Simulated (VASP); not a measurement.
Wanted: the native input for a VASP 6.6.1 run.

| Item | Value |
| --- | --- |
| Task | single point |
| Functional | PBEsol |
| Potentials or basis | VASP PAW PBE potentials, release 64 (Ga_d, N, In_d) |
| Cutoff | 520 eV |
| k mesh | 6 × 6 × 1 |
| Occupations | fermi-dirac, width 0.05 eV |
| Spin | no spin polarisation |
| Dipole correction | no |
| Further INCAR settings | ALGO = Normal; EDIFF = 1e-06; NBANDS = 66 |

The structure of InGa5N6 (an interface model) lies in POSCAR:

```
InGa5N6
1.0
    3.5369287890     -0.0000002887      0.0000000000
   -1.7684641445      3.0630703270      0.0000000000
    0.0000000000      0.0000000000     15.0906876241
Ga N In
5 6 1
Direct
    0.6666670000      0.3333330000      0.1545210000
    0.6666670000      0.3333330000      0.4785090000
    0.6666670000      0.3333330000      0.8029990000
    0.3333330000      0.6666670000      0.3162000000
    0.3333330000      0.6666670000      0.6407780000
    0.3333330000      0.6666670000      0.1212410000
    0.3333330000      0.6666670000      0.4457070000
    0.3333330000      0.6666670000      0.7702050000
    0.6666670000      0.3333330000      0.2837270000
    0.6666670000      0.3333330000      0.6079810000
    0.6666670000      0.3333330000      0.9318370000
    0.3333330000      0.6666670000      0.9758010000
```

One way to write it, as run:

INCAR

```
SYSTEM = InGa5N6
ALGO = Normal ; EDIFF = 1E-6
ENCUT = 520 ; GGA = PS
GGA_COMPAT = .FALSE. ; ISIF = 2
ISMEAR = -1 ; LASPH = .TRUE.
LCHARG = .FALSE. ; LREAL = .FALSE.
LWAVE = .FALSE. ; NBANDS = 66
NELM = 120 ; PREC = Accurate
SIGMA = 0.05
```

KPOINTS

```
k-points
0
G
  6 6 1
  0 0 0
```

Potentials or basis: VASP PAW PBE potentials, release 64 (Ga_d, N, In_d).

Command:

```console
$ cat potpaw_PBE.64/Ga_d/POTCAR potpaw_PBE.64/N/POTCAR potpaw_PBE.64/In_d/POTCAR > POTCAR
$ mpirun -np 1 vasp_std > vasp.out
```

It gave:

| Quantity | Value |
| --- | --- |
| Pressure | -15.6 GPa |
| Largest force | 0.021 eV/Å |
| Band gap on the k mesh | 0.43 eV |

Caveat: semilocal functionals underestimate gaps, and a narrow one can read as zero; the PAW data sets were made with another functional, which shifts forces and pressure a little; spin-orbit coupling is left out, which moves the levels of the heavy elements.

Wall time 2.2 min on 1 thread of Intel Xeon 8481C (shared host), peak memory 0.3 GiB.
